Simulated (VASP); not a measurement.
# MgSe (F-43m) in VASP: G0W0 quasiparticle levels with PBE

Aim: the G0W0 quasiparticle levels of MgSe with PBE.

Program: VASP 6.6.1. These are calculated values, not measurements. Logs are shortened: lines on timing, memory, paths and dates and some standing lists are left out, and cuts for length are marked.

## Step 1: The cell of the first run

Symmetry: F-43m, No. 216, cubic system. The conventional cell has a = 5.947 Å, b = 5.947 Å, c = 5.947 Å, α = 90.00°, β = 90.00°, γ = 90.00°. Within 3.4 Å of Mg (site symmetry -43m) lie 4 Se at 2.58 Å. Se (site symmetry -43m) has 4 Mg at 2.58 Å within 3.4 Å.

## Step 2: G0W0 quasiparticle levels, PBE

POSCAR

```
MgSe
1.0
    0.0000000000      2.9735406511      2.9735406511
    2.9735406511      0.0000000000      2.9735406511
    2.9735406511      2.9735406511      0.0000000000
Mg Se
1 1
Direct
    0.0000000000      0.0000000000      0.0000000000
    0.2500000000      0.2500000000      0.2500000000
```

INCAR.step1

```
SYSTEM = MgSe
  PREC = Accurate
  ENCUT = 500
  EDIFF = 1E-8
  ISMEAR = 0
  SIGMA = 0.01
  LREAL = .FALSE.
  LASPH = .TRUE.
  NELM = 60
  ALGO = Normal
  LWAVE = .TRUE.
  LCHARG = .FALSE.
  GGA = PE
```

INCAR.step2

```
SYSTEM = MgSe
  PREC = Accurate
  ENCUT = 500
  EDIFF = 1E-8
  ISMEAR = 0
  SIGMA = 0.01
  LREAL = .FALSE.
  LASPH = .TRUE.
  NELM = 1
  ALGO = Exact
  LWAVE = .TRUE.
  LCHARG = .FALSE.
  GGA = PE
  NBANDS = 89
  LOPTICS = .TRUE.
  ISTART = 1
```

INCAR.step3

```
SYSTEM = MgSe
  PREC = Accurate
  ENCUT = 500
  EDIFF = 1E-8
  ISMEAR = 0
  SIGMA = 0.01
  LREAL = .FALSE.
  LASPH = .TRUE.
  ALGO = EVGW0
  LWAVE = .FALSE.
  LCHARG = .FALSE.
  GGA = PE
  NELMGW = 1
  NBANDS = 89
  ENCUTGW = 80.0
  NOMEGA = 48
  PRECFOCK = Fast
  ISTART = 1
  NBANDSGW = 12
```

KPOINTS

```
Automatic mesh
0
G
  4 4 4
  0 0 0
```

Potentials or basis: VASP PAW PBE potentials, release 64 (Mg_GW, Se_GW).

The run is started by

```bash
> cat potpaw_PBE.64/Mg_GW/POTCAR potpaw_PBE.64/Se_GW/POTCAR > POTCAR
> cp INCAR.step1 INCAR
> mpirun -np 1 vasp_std > vasp.out
> cp INCAR.step2 INCAR
> mpirun -np 1 vasp_std > vasp.out
> cp INCAR.step3 INCAR
> mpirun -np 1 vasp_std > vasp.out
```

OUTCAR:

```text
SYSTEM = MgSe
   PREC = Accurate
   ENCUT = 500
   EDIFF = 1E-8
   ISMEAR = 0
   LREAL = .FALSE.
   LASPH = .TRUE.
   GGA = PE
   NELMGW = 1
   ENCUTGW = 80.0
   PRECFOCK = Fast
   ISTART = 1

 ion  position               nearest neighbor table
   1  0.000  0.000  0.000-   2 2.58   2 2.58   2 2.58   2 2.58
   2  0.250  0.250  0.250-   1 2.58   1 2.58   1 2.58   1 2.58

  LATTYP: Found a face centered cubic cell.
 ALAT       =     5.9470813022

  Lattice vectors:

 A1 = (   0.0000000000,   2.9735406511,   2.9735406511)
 A2 = (   2.9735406511,   0.0000000000,   2.9735406511)
 A3 = (   2.9735406511,   2.9735406511,   0.0000000000)

Analysis of symmetry for initial positions (statically):
=====================================================================
 Subroutine PRICEL returns:
 Original cell was already a primitive cell.

 Routine SETGRP: Setting up the symmetry group for a
 face centered cubic supercell.

 Subroutine GETGRP returns: Found 24 space group operations
 (whereof 24 operations were pure point group operations)
 out of a pool of 48 trial point group operations.

The static configuration has the point symmetry T_d .

Analysis of symmetry for dynamics (positions and initial velocities):
=====================================================================
 Subroutine PRICEL returns:
 Original cell was already a primitive cell.

 Routine SETGRP: Setting up the symmetry group for a
 face centered cubic supercell.

 Subroutine GETGRP returns: Found 24 space group operations
 (whereof 24 operations were pure point group operations)
 out of a pool of 48 trial point group operations.

The dynamic configuration has the point symmetry T_d .

 Subroutine INISYM returns: Found 24 space group operations
 (whereof 24 operations are pure point group operations),
 and found     1 'primitive' translations

----------------------------------------------------------------------------------------

                                     Primitive cell

  volume of cell :      52.5838

  direct lattice vectors                    reciprocal lattice vectors
     0.000000000  2.973540651  2.973540651    -0.168149711  0.168149711  0.168149711
     2.973540651  0.000000000  2.973540651     0.168149711 -0.168149711  0.168149711
     2.973540651  2.973540651  0.000000000     0.168149711  0.168149711 -0.168149711

  length of vectors
     4.205221517  4.205221517  4.205221517     0.291243842  0.291243842  0.291243842

  position of ions in fractional coordinates (direct lattice)
     0.000000000  0.000000000  0.000000000
     0.250000000  0.250000000  0.250000000

  ion indices of the primitive-cell ions
   primitive index   ion index
                 1           1
                 2           2

----------------------------------------------------------------------------------------

 KPOINTS: Automatic mesh

Automatic generation of k-mesh.
 Grid dimensions read from file:
 generate k-points for:    4    4    4

 Generating k-lattice:

  Cartesian coordinates                     Fractional coordinates (reciprocal lattice)
    -0.042037428  0.042037428  0.042037428     0.250000000  0.000000000  0.000000000
     0.042037428 -0.042037428  0.042037428     0.000000000  0.250000000  0.000000000
     0.042037428  0.042037428 -0.042037428     0.000000000  0.000000000  0.250000000

  Length of vectors
     0.072810961  0.072810961  0.072810961

  Shift w.r.t. Gamma in fractional coordinates (k-lattice)
     0.000000000  0.000000000  0.000000000

 Subroutine IBZKPT returns following result:
 ===========================================

 Found      8 irreducible k-points:

 Following reciprocal coordinates:
            Coordinates               Weight
  0.000000  0.000000  0.000000      1.000000
  0.250000  0.000000  0.000000      8.000000
  0.500000  0.000000  0.000000      4.000000
  0.250000  0.250000  0.000000      6.000000
  0.500000  0.250000  0.000000     24.000000
 -0.250000  0.250000  0.000000     12.000000
  0.500000  0.500000  0.000000      3.000000
 -0.250000  0.500000  0.250000      6.000000
   k-points           NKPTS =      8   k-points in BZ     NKDIM =     64   number of bands    NBANDS=     89
   number of dos      NEDOS =    301   number of ions     NIONS =      2
   total plane-waves  NPLWV =  32768
   dimension x,y,z NGX =    32 NGY =   32 NGZ =   32
   dimension x,y,z NGXF=    64 NGYF=   64 NGZF=   64
   ions per type =               1   1
   NGX,Y,Z   is equivalent  to a cutoff of  12.65, 12.65, 12.65 a.u.
   NGXF,Y,Z  is equivalent  to a cutoff of  25.30, 25.30, 25.30 a.u.
 SYSTEM =  MgSe
   PREC   = accura    normal or accurate (medium, high low for compatibility)
   ISTART =      1    job   : 0-new  1-cont  2-samecut
   ICHARG =      0    charge: 1-file 2-atom 10-const
   ISPIN  =      1    spin polarized calculation?
   LNONCOLLINEAR =      F non collinear calculations
   LSORBIT =      F    spin-orbit coupling
   LASPH  =      T    aspherical Exc in radial PAW
   ENCUT  =  500.0 eV  36.75 Ry    6.06 a.u.   7.67  7.67  7.67*2*pi/ulx,y,z
   NELM   =     60;   NELMIN=  2; NELMDL=  0     # of ELM steps
   EDIFF  = 0.1E-07   stopping-criterion for ELM
   LREAL  =      F    real-space projection
   EDIFFG = 0.1E-06   stopping-criterion for IOM
   NSW    =      0    number of steps for IOM
   IBRION =     -1    ionic relax: 0-MD 1-quasi-New 2-CG
   NFREE  =      0    steps in history (QN), initial steepest desc. (CG)
   ISIF   =      0    stress and relaxation
   ISYM   =      3    0-nonsym 1-usesym 2-fastsym
   POTIM  = 0.5000    time-step for ionic-motion
   TEBEG  =    0.0;   TEEND  =   0.0 temperature during run
   PSTRESS=    0.0 pullay stress
   NELECT =       8.0000    total number of electrons
   NUPDOWN=      -1.0000    fix difference up-down
   EMIN   =  10.00;   EMAX   =-10.00  energy-range for DOS
   EFERMI =   0.00;   METHOD = LEGACY
   ISMEAR =     0;   SIGMA  =   0.01  broadening in eV -4-tet -1-fermi 0-gaus
   EFERMI_NEDOS =   21; number of points for ismear=-14 and -15
   IALGO  =     38    algorithm
   IMIX   =      4    mixing-type and parameters
     AMIX     =   0.40;   BMIX     =  1.00
     AMIX_MAG =   1.60;   BMIX_MAG =  1.00
  volume/ion in A,a.u.               =      26.29       177.43
  Fermi-wavevector in a.u.,A,eV,Ry     =   0.873952  1.651530 10.392024  0.763792
  Thomas-Fermi vector in A             =   1.993415
   LORBIT       =      0    0 simple, 1 ext, 2 COOP (PROOUT), +10 PAW based schemes
   GGA     = PE    functional components
   LHFCALC =     T    Hartree Fock is set to
   PRECFOCK=fast      Normal, Fast or Accurate (Low or Medium for compatibility)
   ENCUT4O =  -1.0   cutoff for four orbital integrals eV
   NKREDX  =     1    reduce k-point grid by
   NKREDY  =     1    reduce k-point grid by
   NKREDZ  =     1    reduce k-point grid by
   AEXX    =    1.0000 exact exchange contribution
   HFSCREEN=    0.0000 screening length (either q_TF or 0.3 A-1)
   HFSCREENC=   0.0000 screening length for correlation (either q_TF or 0.3 A-1)
   ENCUTFOCK=  -1.0 apply spherical cutoff to Coloumb kernel
   IVDW    =     0    specifies the selected vdW correction
   LEPSILON=     F    determine dielectric tensor
   LRPA    =     F    only Hartree local field effects (RPA)
   LRPAFORCE           =     F    calculate RPA forces
   ENCUTGW             =  80.0    cutoff for response function in eV
   ENCUTGWSOFT         =  64.0    soft cutoff for Coulomb kernel in GW response function in eV
   ENCUTLF             =  -1.0    cutoff for local field effects
   NELMGW              =     1    number of iterations in solving QP/BSE equation
   NELMHF              =     1    number of iterations in the inner HF iteration
   NKREDLFX            =     1    NKREDLFY  =   1   NKREDLFZ  =   1
 non-spin polarized calculation
 Gauss-broadening in eV      SIGMA  =   0.01
  energy-cutoff  :      500.00
  volume of cell :       52.58
 maximum number of plane-waves:      1363
 NGX is ok and might be reduce to    32
  NGX = 18; NGY = 18; NGZ = 18
   NGX = 15   NGY = 15   NGZ = 15
 maximum number of plane-waves:        92
 NGX is ok and might be reduce to    14

 QP shifts <psi_nk| G(iteration)W_0 |psi_nk>: iteration 1
 for sc-GW calculations column KS-energies equals QP-energies in previous step
 and V_xc(KS)=  KS-energies - (<T + V_ion + V_H > + <T+V_H+V_ion>^1  + <V_x>^1)

 k-point   1 :       0.0000    0.0000    0.0000
  band No.  KS-energies  QP-energies   sigma(KS)   V_xc(KS)     V^pw_x(r,r')   Z            occupation Imag(sigma)

      1     -10.9169     -11.5807     -13.2216     -12.2586     -19.7049       0.6893       2.0000       1.3181
      2       0.6834      -0.1841     -12.9586     -11.8357     -14.7507       0.7726       2.0000       0.0809
      3       0.6834      -0.1841     -12.9586     -11.8357     -14.7507       0.7726       2.0000       0.0809
      4       0.6834      -0.1841     -12.9586     -11.8357     -14.7507       0.7726       2.0000       0.0809
      5       3.3073       3.8332      -7.3103      -7.9741      -4.1499       0.7921       0.0000      -0.0671
      6       7.7838       8.3871      -7.3108      -8.0936      -3.4611       0.7707       0.0000      -0.0995
      7       7.7838       8.3871      -7.3108      -8.0936      -3.4611       0.7707       0.0000      -0.0995
      8       7.7838       8.3871      -7.3108      -8.0936      -3.4611       0.7707       0.0000      -0.0995
      9      10.9608      11.5841      -7.6532      -8.4692      -3.3770       0.7638       0.0000      -0.1655
     10      10.9608      11.5841      -7.6532      -8.4692      -3.3770       0.7638       0.0000      -0.1655
     11      12.3315      12.6269      -6.2664      -6.6602      -1.5273       0.7501       0.0000      -0.2940
     12      13.2068      13.3436      -6.4367      -6.6186      -1.5475       0.7524       0.0000      -0.4629

 k-point   2 :       0.2500    0.0000    0.0000
  band No.  KS-energies  QP-energies   sigma(KS)   V_xc(KS)     V^pw_x(r,r')   Z            occupation Imag(sigma)
[... 97 lines left out ...]
      1     -10.1705     -10.6364     -13.6090     -12.9292     -19.9873       0.6853       2.0000       1.1720
      2      -1.7981      -2.8325     -11.5901     -10.1833     -13.9506       0.7353       2.0000       0.1211
      3      -1.1925      -2.2618     -11.7894     -10.3538     -13.9585       0.7449       2.0000       0.1043
      4      -0.7128      -1.7218     -11.8259     -10.4802     -13.8062       0.7498       2.0000       0.0924
      5       5.8821       6.2241      -7.2678      -7.7057      -3.8223       0.7811       0.0000      -0.0862
      6       7.7977       8.6154      -8.3512      -9.4255      -4.4968       0.7612       0.0000      -0.1044
      7       8.2029       8.7125      -6.9590      -7.6279      -2.8400       0.7617       0.0000      -0.1249
      8       8.3856       8.8294      -7.3822      -7.9554      -3.5929       0.7742       0.0000      -0.1035
      9      12.1693      12.6771      -7.7177      -8.4237      -2.6489       0.7193       0.0000      -0.3602
     10      13.5106      13.8781      -7.5752      -8.0704      -2.5458       0.7420       0.0000      -0.4417
     11      14.1506      14.9628      -8.7408      -9.8243      -3.8172       0.7496       0.0000      -0.4083
     12      14.8421      15.6201      -8.2313      -9.2455      -3.2625       0.7671       0.0000      -0.5252
```

Run time: 2.2 min. Hardware: 1 thread of Intel Xeon 6975P-C (Granite Rapids), shared host; peak memory 0.57 GiB.

Results:

| Item | Value |
| --- | --- |
| Quasiparticle gap | 4.02 eV |
| Least direct quasiparticle gap | 4.02 eV |
| Band gap of the starting levels on the mesh | 2.62 eV |
| Least direct gap of the starting levels on the mesh | 2.62 eV |

Caveat: the k points lie up to 0.46 Å⁻¹ apart; bands, screening cutoff and mesh are small and nothing is extrapolated, so the quasiparticle values aren't converged.
